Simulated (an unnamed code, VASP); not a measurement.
## NaH in VASP and in the unnamed code

POSCAR

```
NaH
1.0
    0.0000000000      2.3975122873      2.3975122873
    2.4574500944      0.0000000000      2.3975122873
    2.4574500944      2.3975122873      0.0000000000
Na H
1 1
Direct
    0.0000000000      0.0000000000      0.0000000000
    0.5000000000      0.5000000000      0.5000000000
```

The input INCAR.step1:

```
  PREC = Accurate
  ENCUT = 520
  ISMEAR = 0
  SIGMA = 0.01
  LREAL = F
  LASPH = T
  NELM = 60
  NBANDS = 11
  GGA = PE
  ALGO = Normal
  EDIFF = 1E-4
  LWAVE = T
  LCHARG = F
```

INCAR.step2

```
  PREC = Accurate
  ENCUT = 520
  EDIFF = 1E-7
  ISMEAR = 0
  SIGMA = 0.01
  LREAL = F
  LASPH = T
  NELM = 60
  ALGO = Normal
  ISIF = 2
  LWAVE = F
  LCHARG = F
  METAGGA = R2SCAN
  LMIXTAU = T
  NBANDS = 11
  ISTART = 1
```

File KPOINTS:

```
Automatic mesh
0
Gamma
  10 10 10
```

Input for the unnamed code:

```yaml
crystal:
  lattice:
    - [0.0, 2.3975122873, 2.3975122873]
    - [2.4574500944, 0.0, 2.3975122873]
    - [2.4574500944, 2.3975122873, 0.0]
  atoms:
    - { symbol: Na, position: [0.0, 0.0, 0.0] }
    - { symbol: H, position: [0.5, 0.5, 0.5] }
kpoints:
  mp_grid: { grid: [10, 10, 10] }
  band_path:
    path:
      - [0.0, 0.0, 0.0]
      - [0.5, 0.0, 0.5]
      - [0.625, 0.25, 0.625]
      - [0.375, 0.375, 0.75]
      - [0.5, 0.5, 0.5]
      - [0.5, 0.25, 0.75]
      - [0.0, 0.0, 0.5]
    npoints: 1
hamiltonian:
  xc: r2scan
scf:
  occupations: { method: fixed }
  n_extra_bands: 4
output:
  forces: true
  stress: true
  eigenvalues: true
  write_density: true
  write_potential: true
  elf: true
  volumetric_format: npy
```

Change from the starting cell: uniaxial_x strain +2.5%.

Alike in both runs: task single point; functional r2SCAN; k mesh 10 × 10 × 10; no spin polarisation.

|  | VASP | unnamed code |
| --- | --- | --- |
| version | VASP 6.6.1 | unnamed code |
| potentials or method | VASP PAW PBE potentials, release 64 (Na_pv, H) | plane waves, PAW |
| plane-wave cutoff (eV) | 520 | 500 |
| occupations | gaussian, width 0.01 eV | fixed |
| valence electrons in the cell | 8 | 10 |

|  | VASP | unnamed code | unnamed code less VASP |
| --- | --- | --- | --- |
| gap on the k mesh at the Fermi level (eV) | 4.36 | 4.35 | -0.011 |
| pressure (GPa) | -0.7 | -0.6 | +0.16 |
| traceless stress, the component that is largest in VASP (GPa) | -0.51 | -0.53 | -0.023 |

VASP's potentials were made for PBE, not for r2SCAN. VASP's potentials hold 8 valence electrons a cell and the unnamed code's 10, so a difference there can come from the potentials and not from the codes.

How long it took:

- unnamed code: 1.7 s of wall time on 4 threads of an Arm Neoverse V1, started by `dft run input.yaml --threads 4 --pin off --max-ram 4608MiB --backend cpu --events-out ev --progress --plain --runs-dir out`.

Each time is that of a single run on a shared host, so it is rough. A run may also have computed things that aren't shown. The unnamed code was a development build. These times show the scale of the cost.
